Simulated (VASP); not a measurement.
A run of VASP 6.6.1 is set up as follows.

INCAR

```
  ALGO = Normal
  EDIFF = 1E-6
  ENCUT = 520
  GGA = PS
  ISIF = 2
  ISMEAR = 0
  LASPH = T
  LCHARG = F
  LREAL = F
  LWAVE = F
  NBANDS = 16
  NELM = 80
  PREC = Accurate
  SIGMA = 0.15
```

KPOINTS

```
k-points
0
Gamma
  18 18 12
```

POSCAR

```
ZrB2
1.0
    3.1949882224      0.0000000000      0.0000000000
   -1.5974941112      2.7669409654      0.0000000000
    0.0000000000      0.0000000000      3.1454659050
Zr B
1 2
Direct
    0.0000000000      0.0000000000      0.0000000000
    0.3333333333      0.6666666667      0.5000000000
    0.6666666667      0.3333333333      0.5000000000
```

Potentials or basis: VASP PAW PBE potentials, release 64 (Zr_sv, B).

Launch:

```console
$ cat potpaw_PBE.64/Zr_sv/POTCAR potpaw_PBE.64/B/POTCAR > POTCAR
$ mpirun -np 1 vasp_std > vasp.out
```

(1) What does it give for the pressure?

(2) What does it give for the band gap on the k mesh?

Answers

(1) 24.9 GPa.

(2) zero (bands 9 and 10 overlap by 1.37 eV).

Caveat: the stress differs along the axes, from 10 to 54 GPa; the PAW data sets were made with another functional, which shifts forces and pressure a little.

Timing: the PBEsol single point behind this (3 atoms in its input) took 27 s of wall time on one MPI rank of Intel Xeon 6975P-C (Granite Rapids). The host was shared, so the time is rough.
